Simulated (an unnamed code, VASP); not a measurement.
# One calculation of Li, two programs

```
Li
1.0
     2.95625    0.00000    0.00000
    -1.47813    2.56019    0.00000
     0.00000    0.00000    5.31266
Li
2
Direct
  0.33333 0.66667 0.25000
  0.66667 0.33333 0.75000
```

Change from the starting cell: z stretched by +4 % at fixed volume, crystal datasets.

Alike in both runs: task electric field gradients; functional r2SCAN; k mesh 14 × 14 × 7; occupations fermi-dirac, width 0.05 eV; no spin polarisation.

|  | VASP | unnamed code |
| --- | --- | --- |
| version | VASP 6.6.1 | unnamed code |
| potentials or method | VASP PAW PBE potentials, release 64 (Li_sv), cutoff 520 eV | all-electron PAW with datasets made for the crystal, scalar-relativistic |

|  | VASP | unnamed code | unnamed code less VASP |
| --- | --- | --- | --- |
| size of Vzz on the site where it differs most (V/Å²) | 0.5 | 0.4 | -0.08 |

VASP's potentials were made for PBE, not for r2SCAN. The unnamed code ran all-electron here, and VASP with PAW potentials. The unnamed code's warnings: printed levels off.

Noted on VASP's run: the cutoff is under 1.25 times that of the potentials, so the pressure is a little rough.

Time and hardware:

|  | VASP | unnamed code |
| --- | --- | --- |
| wall time | not given | 1.2 s |
| run on | 1 core | 1 thread |
| processor | Intel Xeon 6975P-C (Granite Rapids) | not recorded |
| launch command | `mpirun -np 1 vasp_std > vasp.out` | `dft run input.yaml --threads 1 --pin off --max-ram 2048MiB --backend cpu --events-out ev --progress --plain --runs-dir out` |

Each time is that of a single run on a host shared with other jobs, which can slow it. A run may also have computed things that aren't shown. The unnamed code was a development build.
